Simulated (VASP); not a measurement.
Runs of VASP 6.6.1 on SnTe. The structure is that of space group Fm-3m (No. 225), or close to it. The cells are those of the table. 

```csv
task,level,cell,k mesh,cutoff (eV),gap on the mesh (eV),pressure (GPa)
electric field gradients,PBEsol,"a = 4.456 Å, angles 60.0°, 2 atoms",3 × 3 × 3,400,-,-0.4
electric field gradients,r2SCAN,"a = 4.456 Å, angles 60.0°, 2 atoms",8 × 8 × 8,440,0.03,1.6
single point,PBEsol,"a = 4.485 Å, angles 60.0°, 2 atoms",8 × 8 × 8,500,0.08,(b)
single point,PBEsol,"a = 4.447 Å, angles 60.0°, 2 atoms",8 × 8 × 8,500,(a),0.0
relaxation of the atoms,PBEsol,"atoms relaxed from a = 4.485 Å, angles 60.0°, 2 atoms",8 × 8 × 8,450,0.08,-1.1
```

Alike in all rows: potentials or basis VASP PAW PBE potentials, release 64 (Sn_d, Te); no spin polarisation; smearing fermi-dirac 0.02 eV.

Problem. Estimate the missing entries.

Solution. (a) 0.16; (b) -1.2.

Caveats: some runs use coarse meshes; the PAW data sets were made with another functional, which shifts forces and pressure a little; spin-orbit coupling is left out, which moves the levels of the heavy elements; semilocal functionals underestimate gaps, and a narrow one can read as zero (at least some runs); the relaxation stopped at its first step, so nothing moved (at least some runs).

A k mesh can miss the band edges, and the runs leave out spin-orbit coupling on Sn, Te.

Timing: 5 timed runs behind this (inputs of 2 atoms) needed 8.4 s to 2.7 min of wall time each (median 30 s), on one MPI rank of Intel Xeon (Emerald Rapids) or Intel Xeon 8481C. Among them: PBEsol relaxation, 21 s; PBEsol single point (2 runs), 30 to 37 s each. Launch command: `mpirun -np 1 vasp_std > vasp.out`. Each time covers all that its run computed. The hosts were shared with other jobs, which can slow a run.
